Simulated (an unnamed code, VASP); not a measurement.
## Al3Pd in VASP and in the unnamed code

Contents of INCAR:

```
SYSTEM = Al3Pd
PREC = Accurate
ENCUT = 520
EDIFF = 1E-6
ISMEAR = -1
SIGMA = 0.15
LREAL = .FALSE.
LASPH = .TRUE.
NELM = 60
ALGO = Normal
ISIF = 2
LWAVE = .FALSE.
LCHARG = .FALSE.
GGA = PE
NBANDS = 18
```

File KPOINTS:

```
regular mesh
0
G
  6 6 6
  0 0 0
```

File POSCAR:

```
Al3Pd
1.0
    3.9469100000      0.0000000000      0.0000000000
    0.0000000000      3.9469100000      0.0000000000
    0.0000000000      0.0000000000      3.9469100000
Al Pd
3 1
Direct
    0.0000000000      0.5000000000      0.5000000000
    0.5000000000      0.0000000000      0.5000000000
    0.5000000000      0.5126681379      0.0000000000
    0.0000000000      0.0000000000      0.0000000000
```

Input for the unnamed code:

```yaml
crystal:
  lattice:
    - [3.94691, 0.0, 0.0]
    - [0.0, 3.94691, 0.0]
    - [0.0, 0.0, 3.94691]
  atoms:
    - { symbol: Al, position: [0.0, 0.5, 0.5] }
    - { symbol: Al, position: [0.5, 0.0, 0.5] }
    - { symbol: Al, position: [0.5, 0.5126681378597434, 0.0] }
    - { symbol: Pd, position: [0.0, 0.0, 0.0] }
basis:
  ecutwfc: 450.0
kpoints:
  mp_grid:
    grid: [6, 6, 6]
hamiltonian:
  xc: pbe
  pseudopotentials:
    kind: paw
scf:
  occupations:
    method: fermi_dirac
    width: 0.15
output:
  forces: true
```

Alike in both runs: task single point; functional PBE; k mesh 6 × 6 × 6; occupations fermi-dirac, width 0.15 eV; no spin polarisation.

|  | VASP | unnamed code |
| --- | --- | --- |
| version | VASP 6.6.1 | unnamed code |
| potentials or method | VASP PAW PBE potentials, release 64 (Al, Pd), cutoff 520 eV | plane waves, PAW |
| valence electrons in the cell | 19 | 27 |

```csv
,VASP,unnamed code,unnamed code less VASP
rms of the force components (eV/Å),0.086,0.086,-0.0001
```

Atom by atom the forces differ by 0.000 eV/Å (rms over components). VASP's potentials hold 19 valence electrons a cell and the unnamed code's 27, so a difference there can come from the potentials and not from the codes.

Time and hardware:

- unnamed code: 5.7 s of wall time on 1 thread of an Arm Neoverse V2.

Each time is that of a single run on a shared host, so it is rough. A time includes anything else that the run computed. The unnamed code was a development build.
